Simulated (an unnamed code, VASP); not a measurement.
# One calculation of GdB, two programs

File INCAR:

```
PREC = Accurate ; ENCUT = 520
EDIFF = 1E-7 ; ISMEAR = 0
SIGMA = 0.05 ; LREAL = False
LASPH = True ; NELM = 150
ALGO = Normal ; ISIF = 2
LWAVE = False ; LCHARG = False
ISPIN = 2 ; MAGMOM = 7.87 0.45
LORBIT = 11 ; LMAXMIX = 6
LDAU = True ; LDAUTYPE = 2
LDAUL = 3 -1 ; LDAUU = 6 0
LDAUJ = 0 0 ; LDAUPRINT = 1
GGA = PE ; NBANDS = 22
```

File KPOINTS:

```
regular mesh
0
Gamma
  10 10 10
```

The input POSCAR:

```
GdB
1.0
    0.0000000000      2.6734128901      2.6734128901
    2.6734128901      0.0000000000      2.6734128901
    2.6734128901      2.6734128901      0.0000000000
Gd B
1 1
Direct
    0.5000000000      0.5000000000      0.5000000000
    0.0000000000      0.0000000000      0.0000000000
```

Input for the unnamed code:

```yaml
crystal:
  lattice:
    - [0.0, 2.6734128901, 2.6734128901]
    - [2.6734128901, 0.0, 2.6734128901]
    - [2.6734128901, 2.6734128901, 0.0]
  atoms:
    - { symbol: Gd, position: [0.5, 0.5, 0.5], spin: 7.86 }
    - { symbol: B, position: [0.0, 0.0, 0.0] }
basis:
  ecutwfc: 420
  ecutrho_ratio: 4
kpoints:
  mp_grid: { grid: [10, 10, 10] }
hamiltonian:
  xc: pbe
  hubbard:
    sites:
      - { species: Gd, l: f, u_eff: 6.0, starting_ns: start.occupation_matrices }
    ns_hold: { iters: 6 }
scf:
  occupations: { method: gaussian, width: 0.05 }
  lower_state_search: "off"
output:
  forces: true
  stress: true
  eigenvalues: true
  populations: true
  hubbard: { sites: [{ species: Gd, l: f }] }
magnetization:
  spin_polarized: true
```

Alike in both runs: task single point; functional PBE; k mesh 10 × 10 × 10; occupations gaussian, width 0.05 eV; collinear spin; Hubbard terms Gd f U = 6.0 eV.

|  | VASP | unnamed code |
| --- | --- | --- |
| version | VASP 6.6.1 | unnamed code |
| potentials or method | VASP PAW PBE potentials, release 64 (Gd, B) | scalar-relativistic, plane waves, PAW |
| plane-wave cutoff (eV) | 520 | 420 |
| valence electrons in the cell | 21 | 21 |

The unnamed code gave:

```
gap on the k mesh at the Fermi level (eV)                     : none
pressure (GPa)                                                : 2.9
net moment per atom (μB)                                      : 4.08
size of the moment on the site where the two differ most (μB) : 0.41
```

Problem. Which values does VASP return?

Solution. gap on the k mesh at the Fermi level (eV): none; pressure (GPa): 3.1; net moment per atom (μB): 4.10; size of the moment on the site where the two differ most (μB): 0.25.

Site moments also hang on the region over which each program counts them. The programs project onto different local orbitals, so the same U acts differently, and such runs can settle in different states. A gap of «none» marks a metal or a gap that the smearing closes. The unnamed code's warnings: filled band counts differ across k points.

Spin-orbit coupling is off throughout.

Time and hardware:

- unnamed code: 5.1 s of wall time on 2 threads of an Arm Neoverse V2, started by `dft run input.yaml --threads 2 --pin off --max-ram 2662MiB --backend cpu --events-out ev --progress --plain --runs-dir out`.

Each time is that of a single run on a shared host, so it is rough. A run may also have computed things that aren't shown. The unnamed code was a development build.
